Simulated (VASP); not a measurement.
# TaN (Fm-3m) in VASP: a series of runs

The runs below take TaN through elastic constants, with PBE, PBEsol.

Program: VASP 6.6.1. These are calculated values, not measurements. Logs are shortened: lines on timing, memory, paths and dates and some standing lists are left out, and cuts for length are marked.

## 1. The cell of the first run

Symmetry: Fm-3m, No. 225, cubic system. The conventional cell has a = 4.423 Å, b = 4.423 Å, c = 4.423 Å, α = 90.00°, β = 90.00°, γ = 90.00°. Within 2.9 Å of Ta (site symmetry m-3m) lie 6 N at 2.21 Å. N (site symmetry m-3m) has 6 Ta at 2.21 Å within 2.9 Å.

## 2. Elastic constants, PBE

The input, INCAR:

```
  PREC = Accurate
  ENCUT = 600
  EDIFF = 1E-8
  ISMEAR = -1
  SIGMA = 0.05
  LREAL = F
  LASPH = T
  NELM = 100
  ALGO = Normal
  ISIF = 3
  LWAVE = F
  LCHARG = F
  GGA = PE
  NBANDS = 15
  IBRION = 6
  NFREE = 2
  POTIM = 0.015
  NSW = 1
```

The input, KPOINTS:

```
Automatic mesh
0
Gamma
  7 7 7
```

The input, POSCAR:

```
TaN
1.0
    0.0000000000      2.2113230000      2.2113230000
    2.2113230000      0.0000000000      2.2113230000
    2.2113230000      2.2113230000      0.0000000000
Ta N
1 1
Direct
    0.5000000000      0.5000000000      0.5000000000
    0.0000000000      0.0000000000      0.0000000000
```

Potentials or basis: VASP PAW PBE potentials, release 64 (Ta_pv, N).

Command:

```sh
$ cat potpaw_PBE.64/Ta_pv/POTCAR potpaw_PBE.64/N/POTCAR > POTCAR
$ mpirun -np 1 vasp_std > vasp.out
```

OUTCAR:

```text
PREC = Accurate
   ENCUT = 600
   EDIFF = 1E-8
   ISMEAR = -1
   LREAL = F
   LASPH = T
   NELM = 100
   ISIF = 3
   GGA = PE
   IBRION = 6
   NFREE = 2
   POTIM = 0.015
   NSW = 1

 ion  position               nearest neighbor table
   1  0.500  0.500  0.500-   2 2.21   2 2.21   2 2.21   2 2.21   2 2.21   2 2.21
   2  0.000  0.000  0.000-   1 2.21   1 2.21   1 2.21   1 2.21   1 2.21   1 2.21

  LATTYP: Found a face centered cubic cell.
 ALAT       =     4.4226460000

  Lattice vectors:

 A1 = (   0.0000000000,   2.2113230000,   2.2113230000)
 A2 = (   2.2113230000,   0.0000000000,   2.2113230000)
 A3 = (   2.2113230000,   2.2113230000,   0.0000000000)

Analysis of symmetry for initial positions (statically):
=====================================================================
 Subroutine PRICEL returns:
 Original cell was already a primitive cell.

 Routine SETGRP: Setting up the symmetry group for a
 face centered cubic supercell.

 Subroutine GETGRP returns: Found 48 space group operations
 (whereof 48 operations were pure point group operations)
 out of a pool of 48 trial point group operations.

The static configuration has the point symmetry O_h .

Analysis of symmetry for dynamics (positions and initial velocities):
=====================================================================
 Subroutine PRICEL returns:
 Original cell was already a primitive cell.

 Routine SETGRP: Setting up the symmetry group for a
 face centered cubic supercell.

 Subroutine GETGRP returns: Found 48 space group operations
 (whereof 48 operations were pure point group operations)
 out of a pool of 48 trial point group operations.

The dynamic configuration has the point symmetry O_h .

 Subroutine INISYM returns: Found 48 space group operations
 (whereof 48 operations are pure point group operations),
 and found     1 'primitive' translations

----------------------------------------------------------------------------------------

                                     Primitive cell

  volume of cell :      21.6265

  direct lattice vectors                    reciprocal lattice vectors
     0.000000000  2.211323000  2.211323000    -0.226108985  0.226108985  0.226108985
     2.211323000  0.000000000  2.211323000     0.226108985 -0.226108985  0.226108985
     2.211323000  2.211323000  0.000000000     0.226108985  0.226108985 -0.226108985

  length of vectors
     3.127282977  3.127282977  3.127282977     0.391632251  0.391632251  0.391632251

  position of ions in fractional coordinates (direct lattice)
     0.500000000  0.500000000  0.500000000
     0.000000000  0.000000000  0.000000000

  ion indices of the primitive-cell ions
   primitive index   ion index
                 1           1
                 2           2

----------------------------------------------------------------------------------------

 KPOINTS: Automatic mesh

Automatic generation of k-mesh.
 Grid dimensions read from file:
 generate k-points for:    7    7    7

 Generating k-lattice:

  Cartesian coordinates                     Fractional coordinates (reciprocal lattice)
    -0.032301284  0.032301284  0.032301284     0.142857143  0.000000000  0.000000000
[... 108 lines left out ...]
  Direction    XX          YY          ZZ          XY          YZ          ZX
  --------------------------------------------------------------------------------------
  -------------------------------------------------------------------------------------
  Total       -0.1033725     -0.1033725     -0.1033725     -0.0000000      0.0000000     -0.0000000
  in kB       -7.6582392     -7.6582392     -7.6582392     -0.0000000      0.0000000     -0.0000000
  external PRESSURE =      -7.6582392 kB  Pullay stress =       0.0000000 kB
[... 89 lines left out ...]
  FREE ENERGIE OF THE ION-ELECTRON SYSTEM (eV)
  ---------------------------------------------------
  free  energy   TOTEN  =       -21.8454384634 eV

  energy  without entropy=      -21.8359964298  energy(sigma->0) =      -21.84071745

[... ionic steps 4 to 14 ...]

--------------------------------------- Ionic step       15  -------------------------------------------

 number of electron      15.9999999 magnetization

------------------------ aborting loop because EDIFF is reached ----------------------------------------
[... 67 lines left out ...]
--------------------------------------- Ionic step       17  -------------------------------------------

 number of electron      15.9999999 magnetization

 Free energy of the ion-electron system (eV)
  ---------------------------------------------------
  ext. energy  EPLUGINS =         0.00000000
  ---------------------------------------------------
  free energy    TOTEN  =       -21.85485614 eV

  energy without entropy =      -21.84465853  energy(sigma->0) =      -21.84975733

 E-fermi :   9.3422     XC(G=0): -13.3455

 val. band max:        9.2987859442   @ k =   0.0000  -0.2857   0.1429
 cond. band min:       9.3716583213   @ k =   0.2857   0.0000   0.0000
 fundamental gap:      0.0728723771
 Fermi energy:         9.3422491901

 k-point     1 :       0.0000    0.0000    0.0000
  band No.  band energies     occupation
      1     -26.4897      2.00000
      2     -26.4894      2.00000
      3     -26.4894      2.00000
      4      -9.3469      2.00000
      5       5.6014      2.00000
      6       5.6014      2.00000
      7       5.6026      2.00000
      8       7.2821      2.00000
      9       7.2891      2.00000
     10       7.2891      2.00000
     11       9.3989      0.48744
     12       9.4059      0.43728
     13      10.7402      0.00000
     14      18.7482      0.00000
[... 401 lines left out ...]
      2     -26.6748      2.00000
      3     -26.5894      2.00000
      4      -6.7032      2.00000
      5      -0.3151      2.00000
      6       2.1311      2.00000
      7       2.1971      2.00000
      8      10.1630      0.00000
      9      10.9070      0.00000
     10      11.0104      0.00000
     11      14.3611      0.00000
     12      16.4152      0.00000
     13      16.5127      0.00000
     14      19.8732      0.00000
     15      21.6403      0.00000

 [... further k-points ...]

------------------------ aborting loop because EDIFF is reached ----------------------------------------

  FORCE on cell =-STRESS in cart. coord.  units (eV):
  Direction    XX          YY          ZZ          XY          YZ          ZX
  --------------------------------------------------------------------------------------
  -------------------------------------------------------------------------------------
  Total       -0.0841406     -0.1071545     -0.1071545     -0.0000000      0.0000000     -0.0000000
  in kB       -6.2334701     -7.9384285     -7.9384285     -0.0000000      0.0000000     -0.0000000
  external PRESSURE =      -7.3701091 kB  Pullay stress =       0.0000000 kB
[... 17 lines left out ...]
  FREE ENERGIE OF THE ION-ELECTRON SYSTEM (eV)
  ---------------------------------------------------
  free  energy   TOTEN  =       -21.8548561417 eV

  energy  without entropy=      -21.8446585263  energy(sigma->0) =      -21.84975733

 INTERNAL STRAIN TENSORS FROM STRAINED CELLS
 ============================================

 INTERNAL STRAIN TENSOR FOR ION    1 for displacements in x,y,z  (eV/Angst):
          X           Y           Z          XY          YZ          ZX
  --------------------------------------------------------------------------------
  x    -0.00000     0.00000    -0.00000     0.00000     0.00000     0.00000
  y     0.00000     0.00000     0.00000     0.00000    -0.00000    -0.00000
  z     0.00000     0.00000    -0.00000    -0.00000     0.00000    -0.00000

 INTERNAL STRAIN TENSORS FROM DISPLACED ATOMS
 ============================================

 INTERNAL STRAIN TENSOR FOR ION    1 for displacements in x,y,z  (eV/Angst):
          X           Y           Z          XY          YZ          ZX
  --------------------------------------------------------------------------------
  x     0.00000     0.00000     0.00000     0.00000     0.00000     0.00000
  y     0.00000     0.00000     0.00000     0.00000     0.00000     0.00000
  z     0.00000     0.00000     0.00000     0.00000     0.00000     0.00000

 INTERNAL STRAIN TENSOR FOR ION    2 for displacements in x,y,z  (eV/Angst):
          X           Y           Z          XY          YZ          ZX
  --------------------------------------------------------------------------------
  x     0.00000     0.00000     0.00000     0.00000     0.00000     0.00000
  y     0.00000     0.00000     0.00000     0.00000     0.00000     0.00000
  z     0.00000     0.00000     0.00000     0.00000     0.00000     0.00000

 Eigenvectors and eigenvalues of the dynamical matrix
 ----------------------------------------------------

   1 f  =    7.729317 THz    48.564733 2PiTHz  257.822271 cm-1    31.965873 meV
             X         Y         Z           dx          dy          dz
      2.211323  2.211323  2.211323    -0.267990    0.000000    0.000000
      0.000000  0.000000  0.000000     0.963422   -0.000000    0.000000
[... 21 lines left out ...]
   6 f/i=    0.000003 THz     0.000019 2PiTHz    0.000102 cm-1     0.000013 meV
             X         Y         Z           dx          dy          dz
      2.211323  2.211323  2.211323    -0.000664    0.058703    0.961631
      0.000000  0.000000  0.000000    -0.000185    0.016329    0.267492

--------------------------------------------------------------------------------------------------------

 ELASTIC MODULI CONTR FROM IONIC RELAXATION (kBar)
 Direction    XX          YY          ZZ          XY          YZ          ZX
 --------------------------------------------------------------------------------
 XX           0.0000      0.0000      0.0000      0.0000      0.0000      0.0000
 YY           0.0000      0.0000      0.0000      0.0000      0.0000      0.0000
 ZZ           0.0000      0.0000      0.0000      0.0000      0.0000      0.0000
 XY           0.0000      0.0000      0.0000      0.0000      0.0000      0.0000
 YZ           0.0000      0.0000      0.0000      0.0000      0.0000      0.0000
 ZX           0.0000      0.0000      0.0000      0.0000      0.0000      0.0000
 --------------------------------------------------------------------------------

 TOTAL ELASTIC MODULI (kBar)
 Direction    XX          YY          ZZ          XY          YZ          ZX
 --------------------------------------------------------------------------------
 XX        7001.5949   1442.5905   1442.5905      0.0000      0.0000     -0.0000
 YY        1442.5905   7001.5949   1442.5905     -0.0000      0.0000     -0.0000
 ZZ        1442.5905   1442.5905   7001.5949      0.0000      0.0000     -0.0000
 XY           0.0000     -0.0000      0.0000    -25.0489      0.0000      0.0000
 YZ           0.0000      0.0000      0.0000      0.0000    -25.0489     -0.0000
 ZX          -0.0000     -0.0000     -0.0000      0.0000     -0.0000    -25.0489
 --------------------------------------------------------------------------------
```

It took 9.6 min on 1 thread of Intel Xeon 8259CL, shared host; peak memory 0.21 GiB.

Results:

```yaml
Elastic_constants_C11_C12_C44: 699, 143, -3 GPa
Voigt_bulk_modulus: 329 GPa
Highest_phonon_frequency_at_Γ: 258 cm⁻¹
```

Phonon frequencies in cm⁻¹ (negative: imaginary):
```
              q point        frequencies
(0.000, 0.000, 0.000)  0 0 0 258 258 258
```

Elastic tensor in Voigt notation (GPa, in the Cartesian axes of the cell as first typed):
```
699 143 143   0   0   0
143 699 143   0   0   0
143 143 699   0   0   0
  0   0   0  -3   0   0
  0   0   0   0  -3   0
  0   0   0   0   0  -3
```

Clamped-ion elastic tensor (GPa):
```
699 143 143   0   0   0
143 699 143   0   0   0
143 143 699   0   0   0
  0   0   0  -3   0   0
  0   0   0   0  -3   0
  0   0   0   0   0  -3
```

Note on the elastic constants: the cell is under a tension of 0.77 GPa (a pressure of −0.77 GPa), the mean of the first three numbers on the first "in kB" line of OUTCAR. VASP's IBRION = 6 tables leave the pressure out of the nine constants of the upper-left block (C11, C12, …, C33). This is a convention, and it matters only for a stressed cell: the moduli and the test of stability need the slopes of stress against strain, which include it. So 0.77 GPa was taken from those nine, and the others, such as C44, are unchanged. That makes C11 699 GPa in place of 700, and the Voigt bulk modulus 329 GPa in place of 330. The table in the OUTCAR excerpt is as VASP printed it.

Caveat: the elastic tensor has a negative eigenvalue, so either the cell is unstable as it stands or the mesh is too thin; spin-orbit coupling is left out, which moves the levels of the heavy elements.

## 3. Elastic constants, PBEsol

The input, INCAR:

```
  ALGO = Normal
  EDIFF = 1E-8
  ENCUT = 600
  GGA = PS
  IBRION = 6
  ISIF = 3
  ISMEAR = -1
  LASPH = True
  LCHARG = True
  LREAL = False
  LWAVE = False
  NBANDS = 15
  NELM = 80
  NFREE = 2
  NSW = 1
  POTIM = 0.015
  PREC = Accurate
  SIGMA = 0.05
```

The input, KPOINTS:

```
k-points
0
Gamma
  7 7 7
```

POSCAR is that of step 2.

Potentials or basis: VASP PAW PBE potentials, release 64 (Ta_pv, N).

Command:

```sh
$ cat potpaw_PBE.64/Ta_pv/POTCAR potpaw_PBE.64/N/POTCAR > POTCAR
$ mpirun -np 1 vasp_std > vasp.out
```

Run time: 9.4 min. Hardware: 1 thread of Intel Xeon 8259CL, shared host; peak memory 0.21 GiB.

Results (log left out):

```
Elastic constants C11, C12, C44 : 672, 135, -3 GPa
Voigt bulk modulus              : 314 GPa
Highest phonon frequency at Γ   : 245 cm⁻¹
```

Phonon frequencies in cm⁻¹ (negative: imaginary):
| q point | frequencies |
| --- | --- |
| (0.000, 0.000, 0.000) | 0 0 0 245 245 245 |

Elastic tensor in Voigt notation (GPa, in the Cartesian axes of the cell as first typed):
```
672 135 135   0   0   0
135 672 135   0   0   0
135 135 672   0   0   0
  0   0   0  -3   0   0
  0   0   0   0  -3   0
  0   0   0   0   0  -3
```

Clamped-ion elastic tensor (GPa):
```
672 135 135   0   0   0
135 672 135   0   0   0
135 135 672   0   0   0
  0   0   0  -3   0   0
  0   0   0   0  -3   0
  0   0   0   0   0  -3
```

Note on the elastic constants: here the cell is under a tension of 10.1 GPa (a pressure of −10.1 GPa), so 10.1 GPa was taken from the nine constants of the upper-left block (C11, C12, …, C33). That makes C11 672 GPa in place of 682, and the Voigt bulk modulus 314 GPa in place of 324.

Caveat: the cell is under stress, which shifts elastic constants; the elastic tensor has a negative eigenvalue, so either the cell is unstable as it stands or the mesh is too thin; the PAW data sets were made with another functional, which shifts forces and pressure a little; spin-orbit coupling is left out, which moves the levels of the heavy elements.

## 4. Elastic constants, PBEsol

The input, INCAR:

```
SYSTEM = TaN
ALGO     = Normal         ! electronic algorithm
EDIFF    = 1E-8           ! SCF threshold, eV
ENCUT    = 600            ! plane-wave cutoff, eV
GGA      = PS             ! functional
IBRION   = 6              ! ionic algorithm
ISIF     = 3              ! what is computed and relaxed
ISMEAR   = -1             ! smearing method
LASPH    = .TRUE.         ! aspherical terms in the spheres
LCHARG   = .TRUE.         ! write CHGCAR
LREAL    = .FALSE.        ! projectors in reciprocal space
LWAVE    = .FALSE.        ! write WAVECAR
NBANDS   = 15             ! bands
NELM     = 80             ! most SCF steps
NFREE    = 2            
NSW      = 1              ! ionic steps
POTIM    = 0.015          ! step
PREC     = Accurate       ! precision mode
SIGMA    = 0.05           ! smearing width, eV
```

The input, KPOINTS:

```
k-points
0
G
  10 10 10
  0 0 0
```

POSCAR is that of step 3.

Command:

```sh
$ cat potpaw_PBE.64/Ta_pv/POTCAR potpaw_PBE.64/N/POTCAR > POTCAR
$ mpirun -np 1 vasp_std > vasp.out
```

Wall time 19 min (1 thread of Intel Xeon 8259CL, shared host); peak memory 0.33 GiB.

Results (log left out):

- Elastic constants C11, C12, C44: 609, 165, 96 GPa
- Voigt bulk modulus: 313 GPa
- Highest phonon frequency at Γ: 367 cm⁻¹

Phonon frequencies in cm⁻¹ (negative: imaginary):
| q point | frequencies |
| --- | --- |
| (0.000, 0.000, 0.000) | 0 0 0 367 367 367 |

Elastic tensor in Voigt notation (GPa, in the Cartesian axes of the cell as first typed):
```
609 165 165   0   0   0
165 609 165   0   0   0
165 165 609   0   0   0
  0   0   0  96   0   0
  0   0   0   0  96   0
  0   0   0   0   0  96
```

Clamped-ion elastic tensor (GPa):
```
609 165 165   0   0   0
165 609 165   0   0   0
165 165 609   0   0   0
  0   0   0  96   0   0
  0   0   0   0  96   0
  0   0   0   0   0  96
```

Note on the elastic constants: here the cell is under a tension of 10.0 GPa (a pressure of −10.0 GPa), so 10.0 GPa was taken from the nine constants of the upper-left block (C11, C12, …, C33). That makes C11 609 GPa in place of 619, and the Voigt bulk modulus 313 GPa in place of 323.

Caveat: the cell is under stress, which shifts elastic constants; the PAW data sets were made with another functional, which shifts forces and pressure a little; spin-orbit coupling is left out, which moves the levels of the heavy elements.
